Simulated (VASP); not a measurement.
# ZnS (P6_3mc) in VASP: a series of runs

ZnS is run at these levels: r2SCAN, PBEsol; tasks: single point, relaxation of cell and atoms.

Everything below comes from runs of VASP 6.6.1. Logs are shortened: lines on timing, memory, paths and dates and some standing lists are left out, and cuts for length are marked.

## Step 1: The cell of the first run

The structure is hexagonal, space group P6_3mc (No. 186). The conventional cell has a = 3.782 Å, b = 3.782 Å, c = 6.208 Å, α = 90.00°, β = 90.00°, γ = 120.00°. Within 3.1 Å of Zn (site symmetry 3m) lie 4 S at 2.32 Å. Within 3.1 Å of S (site symmetry 3m) lie 4 Zn at 2.32 Å.

## Step 2: Single point, r2SCAN

Contents of POSCAR:

```
ZnS
1.0
    3.7818726706      0.0000000000      0.0000000000
   -1.8909363353      3.2751978066      0.0000000000
    0.0000000000      0.0000000000      6.2080862171
Zn S
2 2
Direct
    0.3333333333      0.6666666667      0.0004882067
    0.6666666667      0.3333333333      0.5004882067
    0.3333333333      0.6666666667      0.3745117933
    0.6666666667      0.3333333333      0.8745117933
```

Contents of INCAR.step1:

```
SYSTEM = ZnS
  PREC = Accurate
  ENCUT = 520
  ISMEAR = 0
  SIGMA = 0.02
  LREAL = .False.
  LASPH = .True.
  NELM = 60
  NBANDS = 26
  GGA = PE
  ALGO = Normal
  EDIFF = 1E-4
  LWAVE = .True.
  LCHARG = .False.
```

Contents of INCAR.step2:

```
SYSTEM = ZnS
  PREC = Accurate
  ENCUT = 520
  EDIFF = 1E-6
  ISMEAR = 0
  SIGMA = 0.02
  LREAL = .False.
  LASPH = .True.
  NELM = 60
  ALGO = Normal
  ISIF = 2
  LWAVE = .False.
  LCHARG = .False.
  METAGGA = R2SCAN
  LMIXTAU = .True.
  NBANDS = 26
  ISTART = 1
```

Contents of KPOINTS:

```
regular mesh
0
Gamma
  9 9 6
  0 0 0
```

Potentials or basis: VASP PAW PBE potentials, release 64 (Zn, S).

Command:

```
$ cat potpaw_PBE.64/Zn/POTCAR potpaw_PBE.64/S/POTCAR > POTCAR
$ cp INCAR.step1 INCAR
$ mpirun -np 1 vasp_std > vasp.out
$ cp INCAR.step2 INCAR
$ mpirun -np 1 vasp_std > vasp.out
```

OUTCAR:

```text
SYSTEM = ZnS
   PREC = Accurate
   ENCUT = 520
   EDIFF = 1E-6
   ISMEAR = 0
   LREAL = .False.
   LASPH = .True.
   NELM = 60
   ISIF = 2
   METAGGA = R2SCAN
   ISTART = 1

 ion  position               nearest neighbor table
   1  0.333  0.667  0.000-   4 2.32   4 2.32   4 2.32   3 2.32
   2  0.667  0.333  0.500-   3 2.32   3 2.32   3 2.32   4 2.32
   3  0.333  0.667  0.375-   2 2.32   2 2.32   2 2.32   1 2.32
   4  0.667  0.333  0.875-   1 2.32   1 2.32   1 2.32   2 2.32

  LATTYP: Found a hexagonal cell.
 ALAT       =     3.7818726706
 C/A-ratio  =     1.6415376079

  Lattice vectors:

 A1 = (   3.7818726706,   0.0000000000,   0.0000000000)
 A2 = (  -1.8909363353,   3.2751978066,   0.0000000000)
 A3 = (   0.0000000000,   0.0000000000,   6.2080862171)

Analysis of symmetry for initial positions (statically):
=====================================================================
 Subroutine PRICEL returns:
 Original cell was already a primitive cell.

 Routine SETGRP: Setting up the symmetry group for a
 hexagonal supercell.

 Subroutine GETGRP returns: Found 12 space group operations
 (whereof  6 operations were pure point group operations)
 out of a pool of 24 trial point group operations.

The static configuration has the point symmetry C_3v.
 The point group associated with its full space group is C_6v.

Analysis of symmetry for dynamics (positions and initial velocities):
=====================================================================
 Subroutine PRICEL returns:
 Original cell was already a primitive cell.

 Routine SETGRP: Setting up the symmetry group for a
 hexagonal supercell.

 Subroutine GETGRP returns: Found 12 space group operations
 (whereof  6 operations were pure point group operations)
 out of a pool of 24 trial point group operations.

The dynamic configuration has the point symmetry C_3v.
 The point group associated with its full space group is C_6v.

 Subroutine INISYM returns: Found 12 space group operations
 (whereof  6 operations are pure point group operations),
 and found     1 'primitive' translations

----------------------------------------------------------------------------------------

                                     Primitive cell

  volume of cell :      76.8957

  direct lattice vectors                    reciprocal lattice vectors
     3.781872671  0.000000000  0.000000000     0.264419267  0.152662535  0.000000000
    -1.890936335  3.275197807  0.000000000     0.000000000  0.305325070  0.000000000
     0.000000000  0.000000000  6.208086217     0.000000000  0.000000000  0.161080237

  length of vectors
     3.781872671  3.781872671  6.208086217     0.305325070  0.305325070  0.161080237

  position of ions in fractional coordinates (direct lattice)
     0.333333333  0.666666667  0.000488207
     0.666666667  0.333333333  0.500488207
     0.333333333  0.666666667  0.374511793
     0.666666667  0.333333333  0.874511793

  ion indices of the primitive-cell ions
   primitive index   ion index
                 1           1
                 2           2
                 3           3
                 4           4

----------------------------------------------------------------------------------------

 KPOINTS: regular mesh

Automatic generation of k-mesh.
 Grid dimensions read from file:
 generate k-points for:    9    9    6

 Generating k-lattice:

  Cartesian coordinates                     Fractional coordinates (reciprocal lattice)
     0.029379919  0.016962504  0.000000000     0.111111111  0.000000000  0.000000000
     0.000000000  0.033925008  0.000000000     0.000000000  0.111111111  0.000000000
     0.000000000  0.000000000  0.026846706     0.000000000  0.000000000  0.166666667

  Length of vectors
     0.033925008  0.033925008  0.026846706

  Shift w.r.t. Gamma in fractional coordinates (k-lattice)
     0.000000000  0.000000000  0.000000000

 Subroutine IBZKPT returns following result:
 ===========================================

 Found     48 irreducible k-points:

 Following reciprocal coordinates:
            Coordinates               Weight
  0.000000  0.000000  0.000000      1.000000
  0.111111  0.000000  0.000000      6.000000
  0.222222  0.000000  0.000000      6.000000
  0.333333  0.000000  0.000000      6.000000
  0.444444  0.000000  0.000000      6.000000
  0.111111  0.111111  0.000000      6.000000
[... 16 lines left out ...]
  0.333333  0.222222  0.166667     24.000000
  0.333333  0.333333  0.166667      4.000000
 [... further k-points ...]
   k-points           NKPTS =     48   k-points in BZ     NKDIM =     48   number of bands    NBANDS=     26
   number of dos      NEDOS =    301   number of ions     NIONS =      4
   total plane-waves  NPLWV =  37632
   dimension x,y,z NGX =    28 NGY =   28 NGZ =   48
   dimension x,y,z NGXF=    56 NGYF=   56 NGZF=   96
   ions per type =               2   2
   NGX,Y,Z   is equivalent  to a cutoff of  12.31, 12.31, 12.85 a.u.
   NGXF,Y,Z  is equivalent  to a cutoff of  24.62, 24.62, 25.71 a.u.
 SYSTEM =  ZnS
   PREC   = accura    normal or accurate (medium, high low for compatibility)
   ISTART =      1    job   : 0-new  1-cont  2-samecut
   ICHARG =      0    charge: 1-file 2-atom 10-const
   ISPIN  =      1    spin polarized calculation?
   LNONCOLLINEAR =      F non collinear calculations
   LSORBIT =      F    spin-orbit coupling
   LASPH  =      T    aspherical Exc in radial PAW
   ENCUT  =  520.0 eV  38.22 Ry    6.18 a.u.   7.03  7.03 11.54*2*pi/ulx,y,z
   NELM   =     60;   NELMIN=  2; NELMDL=  0     # of ELM steps
   EDIFF  = 0.1E-05   stopping-criterion for ELM
   LREAL  =      F    real-space projection
   EDIFFG = 0.1E-04   stopping-criterion for IOM
   NSW    =      0    number of steps for IOM
   IBRION =     -1    ionic relax: 0-MD 1-quasi-New 2-CG
   NFREE  =      0    steps in history (QN), initial steepest desc. (CG)
   ISIF   =      2    stress and relaxation
   ISYM   =      2    0-nonsym 1-usesym 2-fastsym
   POTIM  = 0.5000    time-step for ionic-motion
   TEBEG  =    0.0;   TEEND  =   0.0 temperature during run
   PSTRESS=    0.0 pullay stress
   NELECT =      36.0000    total number of electrons
   NUPDOWN=      -1.0000    fix difference up-down
   EMIN   =  10.00;   EMAX   =-10.00  energy-range for DOS
   EFERMI =   0.00;   METHOD = LEGACY
   ISMEAR =     0;   SIGMA  =   0.02  broadening in eV -4-tet -1-fermi 0-gaus
   EFERMI_NEDOS =   21; number of points for ismear=-14 and -15
   IALGO  =     38    algorithm
   IMIX   =      4    mixing-type and parameters
     AMIX     =   0.40;   BMIX     =  1.00
     AMIX_MAG =   1.60;   BMIX_MAG =  1.00
  volume/ion in A,a.u.               =      19.22       129.73
  Fermi-wavevector in a.u.,A,eV,Ry     =   1.271184  2.402189 21.985759  1.615908
  Thomas-Fermi vector in A             =   2.404130
   LORBIT       =      0    0 simple, 1 ext, 2 COOP (PROOUT), +10 PAW based schemes
   METAGGA = R2SCAN    functional components
   LHFCALC =     F    Hartree Fock is set to
   AEXX    =    0.0000 exact exchange contribution
   IVDW    =     0    specifies the selected vdW correction
   LEPSILON=     F    determine dielectric tensor
   LRPA    =     F    only Hartree local field effects (RPA)
 non-spin polarized calculation
 Gauss-broadening in eV      SIGMA  =   0.02
  energy-cutoff  :      520.00
  volume of cell :       76.90
 maximum number of plane-waves:      2087
   NGX = 15   NGY = 15   NGZ = 23

 number of electron      35.9999970 magnetization

 Free energy of the ion-electron system (eV)
  ---------------------------------------------------
  ext. energy  EPLUGINS =         0.00000000
  ---------------------------------------------------
  free energy    TOTEN  =       -37.71659211 eV

  energy without entropy =      -37.71659211  energy(sigma->0) =      -37.71659211

 E-fermi :   2.1785     XC(G=0): -10.4088

 val. band max:        2.0989688351   @ k =   0.0000   0.0000   0.0000
 cond. band min:       4.9756202301   @ k =   0.0000   0.0000   0.0000
 fundamental gap:      2.8766513950
 Fermi energy:         2.1784964044

 k-point     1 :       0.0000    0.0000    0.0000
  band No.  band energies     occupation
      1     -11.7943      2.00000
      2     -10.7983      2.00000
      3      -4.5172      2.00000
      4      -4.4996      2.00000
      5      -4.4996      2.00000
      6      -4.4049      2.00000
[... 18 lines left out ...]
     25      10.3452      0.00000
     26      12.0591      0.00000

 k-point     2 :       0.1111    0.0000    0.0000
  band No.  band energies     occupation
      1     -11.7055      2.00000
      2     -10.7485      2.00000
      3      -4.5107      2.00000
      4      -4.4936      2.00000
      5      -4.4814      2.00000
      6      -4.3950      2.00000
[... 18 lines left out ...]
     25      10.7484      0.00000
     26      11.3747      0.00000

 k-point     3 :       0.2222    0.0000    0.0000
  band No.  band energies     occupation
      1     -11.4612      2.00000
      2     -10.6252      2.00000
      3      -4.5154      2.00000
      4      -4.4557      2.00000
      5      -4.4396      2.00000
      6      -4.3496      2.00000
[... 18 lines left out ...]
     25      10.9471      0.00000
     26      11.6175      0.00000

 k-point     4 :       0.3333    0.0000    0.0000
  band No.  band energies     occupation
      1     -11.1322      2.00000
      2     -10.5026      2.00000
      3      -4.5022      2.00000
      4      -4.4077      2.00000
      5      -4.4017      2.00000
      6      -4.2438      2.00000
[... 18 lines left out ...]
     25      11.3502      0.00000
     26      12.6065      0.00000

 k-point     5 :       0.4444    0.0000    0.0000
  band No.  band energies     occupation
      1     -10.8559      2.00000
      2     -10.4615      2.00000
      3      -4.4870      2.00000
      4      -4.3836      2.00000
      5      -4.3016      2.00000
      6      -4.1734      2.00000
[... 18 lines left out ...]
     25      11.7467      0.00000
     26      14.2197      0.00000

 k-point     6 :       0.1111    0.1111    0.0000
  band No.  band energies     occupation
      1     -11.5387      2.00000
      2     -10.6618      2.00000
      3      -4.5064      2.00000
      4      -4.4636      2.00000
      5      -4.4597      2.00000
      6      -4.3733      2.00000
[... 427 lines left out ...]
 k-point    21 :       0.4444    0.1111    0.1667
  band No.  band energies     occupation
      1     -10.7473      2.00000
      2     -10.4810      2.00000
      3      -4.4749      2.00000
      4      -4.3709      2.00000
      5      -4.2796      2.00000
      6      -4.1855      2.00000
[... 18 lines left out ...]
     25      12.1283      0.00000
     26      13.8329      0.00000

 k-point    22 :       0.2222    0.2222    0.1667
  band No.  band energies     occupation
      1     -10.9319      2.00000
      2     -10.4968      2.00000
      3      -4.4455      2.00000
      4      -4.4032      2.00000
      5      -4.3190      2.00000
      6      -4.2676      2.00000
[... 18 lines left out ...]
     25      11.1460      0.00000
     26      12.0850      0.00000

 k-point    23 :       0.3333    0.2222    0.1667
  band No.  band energies     occupation
      1     -10.6981      2.00000
      2     -10.4789      2.00000
      3      -4.4543      2.00000
      4      -4.3483      2.00000
      5      -4.2543      2.00000
      6      -4.1717      2.00000
[... 18 lines left out ...]
     25      11.9538      0.00000
     26      12.8310      0.00000

 k-point    24 :       0.3333    0.3333    0.1667
  band No.  band energies     occupation
      1     -10.5449      2.00000
      2     -10.5449      2.00000
      3      -4.4564      2.00000
      4      -4.2863      2.00000
      5      -4.2863      2.00000
      6      -4.1537      2.00000
[... 18 lines left out ...]
     25      12.7870      0.00000
     26      13.0253      0.00000

 [... further k-points ...]

------------------------ aborting loop because EDIFF is reached ----------------------------------------

  FORCE on cell =-STRESS in cart. coord.  units (eV):
  Direction    XX          YY          ZZ          XY          YZ          ZX
  --------------------------------------------------------------------------------------
  -------------------------------------------------------------------------------------
  Total        0.7848549      0.7848549      0.7787710      0.0000000     -0.0000000      0.0000000
  in kB       16.3530136     16.3530136     16.2262508      0.0000000     -0.0000000      0.0000000
  external PRESSURE =      16.3107594 kB  Pullay stress =       0.0000000 kB

 VOLUME and BASIS-vectors are now :
 -----------------------------------------------------------------------------
  energy-cutoff  :      520.00
  volume of cell :       76.90
      direct lattice vectors                 reciprocal lattice vectors
     3.781872671  0.000000000  0.000000000     0.264419267  0.152662535  0.000000000
    -1.890936335  3.275197807  0.000000000     0.000000000  0.305325070  0.000000000
     0.000000000  0.000000000  6.208086217     0.000000000  0.000000000  0.161080237

 POSITION                                       TOTAL-FORCE (eV/Angst)
 -----------------------------------------------------------------------------------
     -0.00000      2.18347      0.00303         0.000000      0.000000      0.000455
      1.89094      1.09173      3.10707        -0.000000      0.000000      0.000455
     -0.00000      2.18347      2.32500        -0.000000      0.000000     -0.000455
      1.89094      1.09173      5.42904        -0.000000      0.000000     -0.000455
 -----------------------------------------------------------------------------------
    total drift:                               -0.000000     -0.000000      0.013716

  FREE ENERGIE OF THE ION-ELECTRON SYSTEM (eV)
  ---------------------------------------------------
  free  energy   TOTEN  =       -37.7165921136 eV

  energy  without entropy=      -37.7165921136  energy(sigma->0) =      -37.71659211
```

Run time: 4.4 min. Hardware: 1 thread of Intel Xeon Platinum 8259CL at 2.50GHz (Skylake/Cascade Lake), shared host; peak memory 0.24 GiB.

Results:

```
Free energy            : -37.7166 eV
Pressure               : 1.6 GPa
Band gap on the k mesh : 2.88 eV
```

Levels at points of the mesh, in eV from the valence-band top:
| k point | band 15 | band 16 | band 17 | band 18 | band 19 | band 20 | band 21 | band 22 |
| --- | --- | --- | --- | --- | --- | --- | --- | --- |
| (0.00, 0.00, 0.00) | -0.95 | -0.09 | 0.00 | 0.00 | 2.88 | 3.66 | 6.78 | 6.78 |
| (0.00, 0.00, 0.50) | -0.50 | -0.50 | -0.50 | -0.50 | 4.17 | 4.17 | 7.25 | 7.25 |

Caveat: the PAW data sets were made with another functional, which shifts forces and pressure a little; an odd mesh through Γ misses points on the zone boundary, where band edges can lie.

## Step 3: Relaxation of cell and atoms, PBEsol

This run uses another cell than the first one, of 19.60 Å³/atom.

Contents of INCAR:

```
SYSTEM = ZnS
ALGO = Normal
EDIFF = 1E-6
EDIFFG = -0.005
ENCUT = 600
GGA = PS
IBRION = 2
ISIF = 3
ISMEAR = 0
LASPH = .TRUE.
LCHARG = .FALSE.
LREAL = .FALSE.
LWAVE = .FALSE.
NELM = 100
NSW = 100
PREC = Accurate
SIGMA = 0.02
```

Contents of KPOINTS:

```
k-points
0
G
  9 9 6
  0 0 0
```

Contents of POSCAR:

```
ZnS
1.0
    3.8206924600      0.0000000000      0.0000000000
   -1.9103462300      3.3088167300      0.0000000000
    0.0000000000      0.0000000000      6.2024108700
Zn S
2 2
Direct
    0.3333333300      0.6666666700      0.0000000000
    0.6666666700      0.3333333300      0.5000000000
    0.3333333300      0.6666666700      0.3750000000
    0.6666666700      0.3333333300      0.8750000000
```

Potentials or basis: VASP PAW PBE potentials, release 64 (Zn, S).

Command:

```
$ cat potpaw_PBE.64/Zn/POTCAR potpaw_PBE.64/S/POTCAR > POTCAR
$ mpirun -np 1 vasp_std > vasp.out
```

It took 6.9 min on 1 thread of Intel Xeon Platinum 8375C at 2.90GHz (Ice Lake), shared host; peak memory 0.28 GiB.

Results (log left out):

- Free energy: -15.1681 eV
- Relaxed volume: 19.28 Å³/atom
- Relaxed cell: a = 3.786 Å, b = 3.786 Å, c = 6.213 Å, α = 90.00°, β = 90.00°, γ = 120.00°
- Space group after relaxing (to 0.1 Å): P6_3mc (No. 186)
- Energy gained by relaxing: 1.9 meV/atom
- Ionic steps: 14
- Pressure after relaxing: 0.0 GPa
- Largest force after relaxing: 0.003 eV/Å
- Band gap on the k mesh: 2.15 eV

Forces in eV/Å, atoms in the order of the input:
```
Zn   0.000  0.000 -0.003
Zn   0.000  0.000 -0.003
S    0.000  0.000  0.003
S    0.000  0.000  0.003
```

The path:
```tsv
step	energy change (eV)	largest force (eV/Å)	pressure (GPa)	volume (Å³)
1	0.0000	0.0452	-1.28	78.41
2	-0.0064	0.0373	0.58	76.65
3	-0.0070	0.0166	-0.07	77.06
4	-0.0070	0.0207	0.10	76.98
5	-0.0070	0.0194	0.08	77.01
6	-0.0072	0.0238	0.10	77.06
7	-0.0073	0.0287	0.04	77.12
8	-0.0074	0.0049	-0.17	77.22
9	-0.0074	0.0103	-0.12	77.20
10	-0.0074	0.0080	0.00	77.07
11	-0.0075	0.0014	-0.05	77.11
12	-0.0075	0.0039	0.04	77.10
13	-0.0075	0.0019	-0.03	77.11
14	-0.0075	0.0033	0.00	77.11
```

Final structure:
```
CELL_PARAMETERS angstrom
3.78563 0.00000 0.00000
-1.89282 3.27846 0.00000
0.00000 0.00000 6.21268
ATOMIC_POSITIONS crystal
Zn 0.33333 0.66667 0.00043
Zn 0.66667 0.33333 0.50043
S 0.33333 0.66667 0.37457
S 0.66667 0.33333 0.87457
```

Levels at points of the mesh, in eV from the valence-band top:
```
           k point  band 16  band 17  band 18  band 19  band 20  band 21
(0.00, 0.00, 0.00)    -0.09     0.00     0.00     2.15     3.02     6.21
(0.00, 0.00, 0.50)    -0.49    -0.49    -0.49     3.50     3.50     6.67
```

Caveat: the PAW data sets were made with another functional, which shifts forces and pressure a little.
